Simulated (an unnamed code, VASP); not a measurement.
**One calculation of Cs, two programs**

```
Cs
1.0
     5.14723    0.00000    0.00000
     0.00000    5.14723    0.00000
     0.00000    0.00000    5.49381
Cs
1
Direct
  0.50000 0.50000 0.00000
```

Alike in both runs: task relaxation of cell and atoms; functional PBE; k mesh 12 × 12 × 10; occupations gaussian, width 0.1 eV; no spin polarisation.

```csv
,VASP,unnamed code
version,VASP 6.6.1,unnamed code
potentials or method,"VASP PAW PBE potentials, release 64 (Cs_sv)","scalar-relativistic, plane waves, PAW"
plane-wave cutoff (eV),600,420
valence electrons in the cell,9,9
```

|  | VASP | unnamed code | unnamed code less VASP |
| --- | --- | --- | --- |
| gap on the k mesh at the Fermi level, each at its own relaxed structure (eV) | none | none | - |
| relaxed volume (Å³/atom) | 127.99 | 128.42 | +0.422 |
| relaxed length of the cell vector where the two differ most in proportion (Å) | 5.033 | 5.053 | +0.0202 |

A gap of «none» marks a metal or a gap that the smearing closes.

Neither program's run includes spin-orbit coupling.

Run times:

- unnamed code: 92 s of wall time on 1 thread of an Intel Xeon Platinum 8259CL (Skylake/Cascade Lake), started by `dft run input.yaml --threads 1 --pin off --max-ram 2560MiB --backend cpu --events-out ev --progress --plain --runs-dir out`.

Each run was timed once on a host shared with other jobs, which can slow it. The unnamed code's time covers its whole relaxation, of 6 steps. The unnamed code was a development build. These times show the scale of the cost.
